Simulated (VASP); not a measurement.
Write the native input for VASP 6.6.1 that does the following.

| Quantity | Value |
| --- | --- |
| Task | single point |
| Functional | PBE |
| Potentials or basis | VASP PAW PBE potentials, release 64 (Mn_pv, Hg) |
| Cutoff | 520 eV |
| k mesh | 9 × 9 × 9 |
| Occupations | fermi-dirac, width 0.1 eV |
| Spin | collinear spin, antiferromagnetic start |
| Starting moments | [4.0, -4.0, 0.0, 0.0] μB |
| Dipole correction | no |
| Further INCAR settings | ALGO = Normal; EDIFF = 1e-06; NBANDS = 37 |

The structure of MnHg lies in POSCAR:

```
MnHg
1.0
    3.3150000000      3.3150000000      0.0000000000
    3.3150000000      0.0000000000      3.3150000000
    3.3150000000      0.0000000000     -3.3150000000
Mn Hg
2 2
Direct
    0.5000000000      0.2500000000      0.7500000000
    0.5000000000      0.7500000000      0.2500000000
    0.0000000000      0.0000000000      0.0000000000
    0.0000000000      0.5000000000      0.5000000000
```

These files were run (other wordings do the same):

INCAR

```
SYSTEM = MnHg
ALGO = Normal
EDIFF = 1E-6
ENCUT = 520
GGA = PE
ISIF = 2
ISMEAR = -1
ISPIN = 2
LASPH = .True.
LCHARG = .True.
LELF = .True.
LMAXMIX = 4
LORBIT = 11
LREAL = .False.
LVHAR = .True.
LWAVE = .False.
MAGMOM = 4 -4 0 0
NBANDS = 37
NELM = 150
PREC = Accurate
SIGMA = 0.1
```

KPOINTS

```
k-points
0
Gamma
  9 9 9
  0 0 0
```

Potentials or basis: VASP PAW PBE potentials, release 64 (Mn_pv, Hg).

Launch:

```console
$ cat potpaw_PBE.64/Mn_pv/POTCAR potpaw_PBE.64/Hg/POTCAR > POTCAR
$ mpirun -np 1 vasp_std > vasp.out
```

Results of the run:

The pressure is -0.3 GPa, the band gap on the k mesh is zero (filled and empty bands overlap) and the net moment is 0.00 μB per cell. The site moments are Mn +3.82, -3.82; Hg +0.00 μB and the valence electrons inside the program's atomic spheres are Mn 11.40; Hg 10.59.

Caveat: the antiferromagnetic order is the one typed at the start, and another may lie lower; spin-orbit coupling is left out, which moves the levels of the heavy elements.

It took 69 s on 1 thread of Intel(R) Xeon(R) 6975P-C (Granite Rapids) (shared host), peak memory 0.33 GiB.
